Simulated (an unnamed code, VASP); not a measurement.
# BaZrO3: VASP beside the unnamed code

File POSCAR:

```
BaZrO3
1.0
    4.1633013651      0.0000000000      0.0000000000
    0.0000000000      4.1633013651      0.0000000000
    0.0000000000      0.0000000000      4.1633013651
Ba Zr O
1 1 3
Direct
    0.0000000000      0.0000000000      0.0000000000
    0.5000000000      0.5000000000      0.5000000000
    0.5000000000      0.5000000000      0.0000000000
    0.5000000000      0.0000000000      0.5000000000
    0.0000000000      0.5000000000      0.5000000000
```

File INCAR.step1:

```
SYSTEM = BaZrO3
  PREC = Accurate
  ENCUT = 520
  ISMEAR = 0
  SIGMA = 0.01
  LREAL = .False.
  LASPH = .True.
  NELM = 100
  NBANDS = 28
  GGA = PE
  ALGO = Normal
  EDIFF = 1E-4
  LWAVE = .True.
  LCHARG = .False.
```

INCAR.step2

```
SYSTEM = BaZrO3
  PREC = Accurate
  ENCUT = 520
  EDIFF = 1E-6
  ISMEAR = 0
  SIGMA = 0.01
  LREAL = .False.
  LASPH = .True.
  NELM = 100
  ALGO = Normal
  ISIF = 2
  LWAVE = .False.
  LCHARG = .False.
  METAGGA = R2SCAN
  LMIXTAU = .True.
  NBANDS = 28
  ISTART = 1
```

Contents of KPOINTS:

```
regular mesh
0
Gamma
  6 6 6
  0 0 0
```

Input for the unnamed code:

```yaml
crystal:
  lattice:
    - [4.1633013651, 0.0, 0.0]
    - [0.0, 4.1633013651, 0.0]
    - [0.0, 0.0, 4.1633013651]
  atoms:
    - { symbol: Ba, position: [0.0, 0.0, 0.0] }
    - { symbol: Zr, position: [0.5, 0.5, 0.5] }
    - { symbol: O, position: [0.5, 0.5, 0.0] }
    - { symbol: O, position: [0.5, 0.0, 0.5] }
    - { symbol: O, position: [0.0, 0.5, 0.5] }
kpoints:
  mp_grid: { grid: [6, 6, 6] }
  band_path:
    path: [[0.0, 0.0, 0.0], [0.0, 0.5, 0.0], [0.5, 0.5, 0.0], [0.5, 0.5, 0.5]]
    npoints: 1
hamiltonian:
  xc: r2scan
scf:
  occupations: { method: fixed }
  n_extra_bands: 5
output:
  forces: true
  stress: true
  eigenvalues: true
```

Change from the starting cell: hydrostatic strain -1.0%.

Alike in both runs: task single point; functional r2SCAN; k mesh 6 × 6 × 6; no spin polarisation.

```csv
,VASP,unnamed code
version,VASP 6.6.1,unnamed code
potentials or method,"VASP PAW PBE potentials, release 64 (Ba_sv, Zr_sv, O)","plane waves, PAW"
plane-wave cutoff (eV),520,500
occupations,"gaussian, width 0.01 eV",fixed
valence electrons in the cell,40,40
```

The unnamed code gave:

- gap on the k mesh at the Fermi level (eV): 3.81
- pressure (GPa): 5.2

**Question.** Which values does VASP return?

**Answer.** gap on the k mesh at the Fermi level (eV): 3.75; pressure (GPa): 6.4.

VASP's potentials were made for PBE, not for r2SCAN.

Spin-orbit coupling is off throughout.

Cost of the runs:

- unnamed code: 2.5 s of wall time on 2 threads of an AMD EPYC 7R13 (Zen 3), started by `dft run input.yaml --threads 2 --pin off --max-ram 20275MiB --backend cpu --events-out ev --progress --plain --runs-dir out`.

Each run was timed once on a shared host, so it is rough. A time includes anything else that the run computed. The unnamed code was a development build. These times show the scale of the cost.
